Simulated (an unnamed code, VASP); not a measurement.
## Two plane-wave programs on AlRu

```xyz
2
Lattice="3.0055 0.0000 0.0000 0.0000 3.0055 0.0000 0.0000 0.0000 3.0055" Properties=species:S:1:pos:R:3 pbc="T T T"
Al    1.5027    1.5027    1.5027
Ru    0.0000    0.0000    0.0000
```

Alike in both runs: functional PBE; k mesh 8 × 8 × 8; occupations gaussian, width 0.1 eV; no spin polarisation.

The unnamed code relaxed the structure, and its values are those at the end. VASP's run is a single point on that final structure, the one shown.

```csv
,VASP,unnamed code
version,VASP 6.6.1,unnamed code
potentials or method,"VASP PAW PBE potentials, release 64 (Al, Ru_pv), cutoff 500 eV","scalar-relativistic, plane waves, PAW"
valence electrons in the cell,17,19
```

|  | VASP | unnamed code | unnamed code less VASP |
| --- | --- | --- | --- |
| gap on the k mesh at the Fermi level (eV) | none | none | - |
| pressure (GPa) | 0.0 | 0.0 | +0.02 |

A gap of «none» marks a metal or a gap that the smearing closes. VASP's potentials hold 17 valence electrons a cell and the unnamed code's 19, so a difference there can come from the potentials and not from the codes.
